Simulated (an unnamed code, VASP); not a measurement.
One calculation of KZr2, two programs

```xyz
3
Lattice="5.7678 0.0000 0.0000 -2.8839 4.9950 0.0000 0.0000 0.0000 2.9719" Properties=species:S:1:pos:R:3 pbc="T T T"
K     0.0000    0.0000    0.0000
Zr    0.0000    3.3300    1.4860
Zr    2.8839    1.6650    1.4860
```

Alike in both runs: functional PBE; k mesh 3 × 3 × 6; occupations gaussian, width 0.1 eV; no spin polarisation.

The unnamed code relaxed the structure, and its values are those at the end. VASP's run is a single point on that final structure, the one shown.

|  | VASP | unnamed code |
| --- | --- | --- |
| version | VASP 6.6.1 | unnamed code |
| potentials or method | VASP PAW PBE potentials, release 64 (K_sv, Zr_sv) | scalar-relativistic, plane waves, PAW |
| plane-wave cutoff (eV) | 520 | 420 |
| valence electrons in the cell | 33 | 33 |

```tsv
	VASP	unnamed code	unnamed code less VASP
gap on the k mesh at the Fermi level (eV)	none	none	-
pressure (GPa)	0.0	0.0	-0.04
```

A gap of «none» marks a metal or a gap that the smearing closes. The functional is the same, so the differences come from potentials, cutoffs and numerics.

The k mesh is coarse, so the values compare programs but aren't converged.

Run times:

- unnamed code: 3.3 s of wall time on 1 thread of an Intel Xeon 6975P-C (Granite Rapids), started by `dft run input.yaml --threads 1 --pin off --max-ram 2560MiB --backend cpu --events-out ev --progress --plain --runs-dir out`.

Each time is that of a single run on a host shared with other jobs, which can slow it. The unnamed code's time covers its whole relaxation, of 3 steps. The unnamed code was a development build. These times show the scale of the cost.
